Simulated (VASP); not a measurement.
MgZnS: single point with PBE

Crystal: MgZnS.

```
Mg Zn S
1.0
     3.64659    0.00000    0.00000
     0.00000    3.64659    0.00000
     0.00000    0.00000    8.42022
Mg Zn S
2 2 2
Direct
  0.50000 0.00000 0.64669
  0.00000 0.50000 0.35331
  0.00000 0.00000 0.00000
  0.50000 0.50000 0.00000
  0.50000 0.00000 0.34049
  0.00000 0.50000 0.65951
```

The cell was generated, and may not be a known phase.

```
Program             : VASP 6.6.1
Task                : single point
Functional          : PBE
Potentials or basis : VASP PAW PBE potentials, release 64 (Mg, Zn, S)
Cutoff              : 600 eV
k mesh              : 4 × 4 × 2
Occupations         : gaussian, width 0.2 eV
Spin                : no spin polarisation
```

The pressure is 0.1 GPa. The largest force is 0.046 eV/Å and the band gap on the k mesh is zero (bands 20 and 21 overlap by 2.20 eV).

Forces in eV/Å, atoms in the order of the input:
```
Mg   0.000  0.000 -0.046
Mg   0.000  0.000  0.046
Zn   0.000  0.000  0.000
Zn   0.000  0.000  0.000
S    0.000  0.000 -0.015
S    0.000  0.000  0.015
```

Stress tensor (GPa, compression positive):
```
-0.05  0.00  0.00
 0.00 -0.05  0.00
 0.00  0.00  0.54
```

Levels at points of the mesh, in eV from the Fermi level:
| k point | band 17 | band 18 | band 19 | band 20 | band 21 | band 22 | band 23 | band 24 |
| --- | --- | --- | --- | --- | --- | --- | --- | --- |
| (0.00, 0.00, 0.00) | -3.04 | -2.22 | -2.22 | 1.14 | 2.10 | 2.23 | 2.87 | 3.01 |
| (0.50, 0.00, 0.00) | -2.29 | -2.29 | -2.11 | -2.11 | 1.53 | 1.53 | 4.44 | 4.44 |
| (0.50, 0.50, 0.00) | -3.34 | -3.34 | -1.53 | -1.53 | -1.05 | -1.05 | 2.10 | 2.10 |
| (0.00, 0.00, 0.50) | -2.27 | -2.27 | -1.99 | -0.42 | 1.98 | 3.01 | 3.14 | 3.14 |
| (0.50, 0.00, 0.50) | -3.05 | -3.05 | -2.29 | -2.29 | 2.61 | 2.61 | 3.70 | 3.70 |
| (0.50, 0.50, 0.50) | -3.48 | -3.48 | -1.04 | -1.04 | -0.72 | -0.72 | 1.27 | 1.27 |

Run time: 49 s on 1 thread of Intel Xeon 8481C, with other jobs on the host, peak memory 0.26 GiB.

Caveat: the k points lie up to 0.43 Å⁻¹ apart, too coarse for converged energies and pressures of a metal.
